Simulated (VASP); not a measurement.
The system is GaAs.

```
Ga As
1.0
     0.00000    2.83309    2.83309
     2.83309    0.00000    2.83309
     2.83309    2.83309    0.00000
Ga As
1 1
Direct
  0.00000 0.00000 0.00000
  0.25000 0.25000 0.25000
```

Base run:

```yaml
Program: VASP 6.6.1
Functional: HF
Potentials_or_basis: VASP PAW PBE potentials, release 64 (Ga_d, As)
Cutoff: 520 eV
k_mesh: 6 × 6 × 6
Occupations: gaussian, width 0.01 eV
Spin: no spin polarisation
```

Its results: band gap on the k mesh 7.28 eV (least direct gap 7.51 eV).

Problem. The run is repeated on the same cell with these changes: functional from HF to r2SCAN; cutoff from 520 eV to 440 eV; further incar settings from ALGO = Normal; EDIFF = 1e-06; NBANDS = 16 to ALGO = Normal; EDIFF = 1e-08. What comes out?

Solution. Band gap on the k mesh 0.94 eV.

A k mesh can miss the band edges.

Run times: of two timed runs behind this, the shorter took 13 min of wall time and the longer 40 min, on 1 to 8 MPI ranks of Intel Xeon Platinum 8259CL (Skylake/Cascade Lake) or Intel Xeon Platinum 8488C (Sapphire Rapids). Shared hosts.
